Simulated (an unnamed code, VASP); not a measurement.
# TiSe2: VASP beside the unnamed code

```
Ti Se
1.0
     3.54203    0.00000    0.00000
    -1.77101    3.06748    0.00000
     0.00000    0.00000    6.09151
Ti Se
1 2
Cartesian
  0.0000 0.0000 0.0000
  0.0000 2.0450 1.5221
  1.7710 1.0225 4.5694
```

Alike in both runs: task single point; functional PBE; k mesh 12 × 12 × 4; occupations fermi-dirac, width 0.02 eV; non-collinear spin, spin-orbit coupling.

|  | VASP | unnamed code |
| --- | --- | --- |
| version | VASP 6.6.1 | unnamed code |
| potentials or method | VASP PAW PBE potentials, release 64 (Ti_sv, Se) | plane waves, PAW |
| plane-wave cutoff (eV) | 500 | 420 |
| valence electrons in the cell | 24 | 44 |

|  | VASP | unnamed code | unnamed code less VASP |
| --- | --- | --- | --- |
| pressure (GPa) | 1.7 | 1.6 | -0.07 |
| traceless stress, the component that is largest in VASP (GPa) | 0.83 | 0.84 | +0.003 |
| rms of the force components (eV/Å) | 0.096 | 0.086 | -0.0092 |

Atom by atom the forces differ by 0.009 eV/Å (rms over components). VASP's potentials hold 24 valence electrons a cell and the unnamed code's 44, so a difference there can come from the potentials and not from the codes.

Time and hardware:

- unnamed code: 24 s of wall time on 2 threads of an Arm Neoverse V2, started by `dft run input.yaml --threads 2 --pin off --max-ram 2211MiB --backend cpu --events-out ev --progress --plain --runs-dir out`.

Each time is that of a single run on a host shared with other jobs, which can slow it. A run may also have computed things that aren't shown. The unnamed code was a development build. These times show the scale of the cost.
